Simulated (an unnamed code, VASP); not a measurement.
**Two plane-wave programs on Ni2Ge**

```
CELL_PARAMETERS angstrom
3.89252 0.00000 0.00000
-1.94626 3.37102 0.00000
0.00000 0.00000 4.91378
ATOMIC_POSITIONS crystal
Ni 0.66667 0.33333 0.25000
Ni 0.33333 0.66667 0.75000
Ni 0.00000 0.00000 0.00000
Ni 0.00000 0.00000 0.50000
Ge 0.66667 0.33333 0.75000
Ge 0.33333 0.66667 0.25000
```

Change from the starting cell: equal strain along all axes, cell held, atoms relaxed: -2.0 %.

Alike in both runs: task single point; functional PBEsol; k mesh 12 × 12 × 8; occupations gaussian, width 0.1 eV; no spin polarisation.

|  | VASP | unnamed code |
| --- | --- | --- |
| version | VASP 6.6.1 | unnamed code |
| potentials or method | VASP PAW PBE potentials, release 64 (Ni, Ge_d) | scalar-relativistic, plane waves, PAW |
| plane-wave cutoff (eV) | 520 | 420 |
| valence electrons in the cell | 68 | 100 |

VASP gave:

* gap on the k mesh at the Fermi level (eV): none
* pressure (GPa): 14.4
* traceless stress, the component that is largest in VASP (GPa): -1.54

Problem. Estimate the unnamed code's values.

Solution. gap on the k mesh at the Fermi level (eV): none; pressure (GPa): 14.3; traceless stress, the component that is largest in VASP (GPa): -1.44.

VASP's potentials were made for PBE, not for PBEsol. A gap of «none» marks a metal or a gap that the smearing closes. The functional is the same, so the differences come from potentials, cutoffs and numerics. VASP's potentials hold 68 valence electrons a cell and the unnamed code's 100, so a difference there can come from the potentials and not from the codes.

Cost of the runs:

- unnamed code: 20 s of wall time on 1 thread of an Arm Neoverse V2, started by `dft run input.yaml --threads 1 --pin off --max-ram 2560MiB --backend cpu --events-out ev --progress --plain --runs-dir out`.

Each time is that of a single run on a shared host, so it is rough. A run may also have computed things that aren't shown. The unnamed code was a development build. These times show the scale of the cost.
